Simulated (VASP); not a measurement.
Input of a VASP 6.6.1 run:

Contents of INCAR:

```
ALGO     = Normal         # electronic algorithm
EDIFF    = 1E-6           # SCF threshold, eV
ENCUT    = 520            # plane-wave cutoff, eV
GGA      = PE             # functional
GGA_COMPAT= False        
ISIF     = 2              # what is computed and relaxed
ISMEAR   = -1             # smearing method
LASPH    = True           # aspherical terms in the spheres
LCHARG   = False          # write CHGCAR
LREAL    = False          # projectors in reciprocal space
LWAVE    = False          # write WAVECAR
NBANDS   = 50             # bands
NELM     = 120            # most SCF steps
PREC     = Accurate       # precision mode
SIGMA    = 0.02           # smearing width, eV
```

Contents of KPOINTS:

```
k-points
0
Gamma
  1 1 1
```

File POSCAR:

```
H14CO8
1.0
    6.4416880000      0.0000000000      0.0000000000
    0.0000000000      6.4416880000      0.0000000000
    0.0000000000      0.0000000000      6.4416880000
O H C
8 14 1
Direct
    0.7718784269      0.7435318196      0.7076250821
    0.6571879917      0.2933703091      0.8921574593
    0.1358184377      0.5349839980      0.6377055207
    0.4064773084      0.6070458551     -0.0551873981
    0.7672057386     -0.0414177154      0.1492310711
    0.1855569534      0.7580776964      0.2776911890
    0.2390212007      0.1372776825      0.2964595615
    0.5093230222      0.0882843131      0.5214161257
    0.7006703833      0.8246596234      0.5987250547
    0.7319975758      0.6047483206      0.6890274723
    0.5995633443      0.2230471268      0.7650634430
    0.6484480465      0.1843150429      0.9909669639
    0.2472954294      0.5793512508      0.7214258126
    0.0183337038      0.5083294938      0.7241890635
    0.5134368507      0.6988540892     -0.1149543412
    0.4922157050      0.4764744893     -0.0319171000
    0.9036761793     -0.0229598205      0.0882687892
    0.8134669049     -0.0232392503      0.2914453479
    0.2925475434      0.7093482329      0.1738674708
    0.1793939725      0.6690016654      0.3959210691
    0.2271920031     -0.0480774604      0.3056031276
    0.3979857454      0.3606663347      0.4256337780
    0.3844644447      0.1937690866      0.4297786543
```

Potentials or basis: VASP PAW PBE potentials, release 64 (O, H, C).

The run is started by

```sh
$ cat potpaw_PBE.64/O/POTCAR potpaw_PBE.64/H/POTCAR potpaw_PBE.64/C/POTCAR > POTCAR
$ mpirun -np 1 vasp_gam > vasp.out
```

Question: What does it give for the largest force?

Answer: 3.614 eV/Å.

Question: What does it give for the pressure?

Answer: 2.4 GPa.

Forces in eV/Å, atoms in the order of the input:
```
O   -0.200  2.311  0.037
O   -0.469  0.599 -1.888
O   -0.656 -0.744 -2.493
O    0.505  0.096  0.432
O    0.338  0.262  0.225
O    0.788  1.195 -1.880
O    0.606 -1.505  1.225
O    1.429 -1.774  1.820
H    0.085 -0.290  0.397
H   -0.558 -1.839 -0.455
H    0.315  0.405  0.336
H    0.418 -1.318  1.496
H    1.282  0.389  1.852
H   -0.323  0.093  0.515
H    0.033  0.200  0.300
H   -0.341  0.297 -0.423
H    0.119 -0.237 -0.812
H   -0.592  0.056  0.480
H   -0.480 -0.273  0.048
H   -0.297 -1.099  1.651
H   -0.270  0.857 -0.286
H    0.016  1.162  0.366
C   -1.748  1.157 -2.944
```

Caveat: the k points lie up to 0.98 Å⁻¹ apart, too coarse for converged energies, forces and pressures.

Timing: the PBE single point behind this (23 atoms in its input) took 31 s of wall time on one MPI rank of Intel Xeon (Emerald Rapids). The host was shared with other jobs, which can slow a run.
